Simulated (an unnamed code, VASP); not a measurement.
One calculation of BaO, two programs

```xyz
2
Lattice="0.0000 2.7171 2.7171 2.7171 0.0000 2.7171 2.7171 2.7171 0.0000" Properties=species:S:1:pos:R:3 pbc="T T T"
Ba    0.0000    0.0000    0.0000
O     2.7171    2.7171    2.7171
```

Alike in both runs: functional LDA; k mesh 8 × 8 × 8; occupations gaussian, width 0.02 eV; no spin polarisation.

The unnamed code relaxed the structure, and its values are those at the end. VASP's run is a single point on that final structure, the one shown.

|  | VASP | unnamed code |
| --- | --- | --- |
| version | VASP 6.6.1 | unnamed code |
| potentials or method | VASP PAW LDA potentials, release 64 (Ba_sv, O) | scalar-relativistic, plane waves, PAW |
| plane-wave cutoff (eV) | 600 | 420 |
| valence electrons in the cell | 16 | 16 |

|  | VASP | unnamed code | unnamed code less VASP |
| --- | --- | --- | --- |
| gap on the k mesh at the Fermi level (eV) | 1.60 | 1.69 | +0.089 |
| least direct gap on the mesh (eV) | 1.60 | 1.69 | +0.089 |
| pressure (GPa) | 2.2 | 0.0 | -2.19 |

The unnamed code warns that its potentials were made for another functional, while VASP's fit it. LDA's correlation is that of Perdew and Zunger in VASP and of Perdew and Wang (1992) in the unnamed code.

Spin-orbit coupling is off throughout.

Run times:

- unnamed code: 5 s of wall time on 2 threads of an Intel Xeon Platinum 8375C (Ice Lake), started by `dft run input.yaml --threads 2 --pin off --max-ram 6144MiB --backend cpu --events-out ev --progress --plain --runs-dir out`.

Each run was timed once on a shared host, so it is rough. The unnamed code's time covers its whole relaxation, of 8 steps. The unnamed code was a development build.
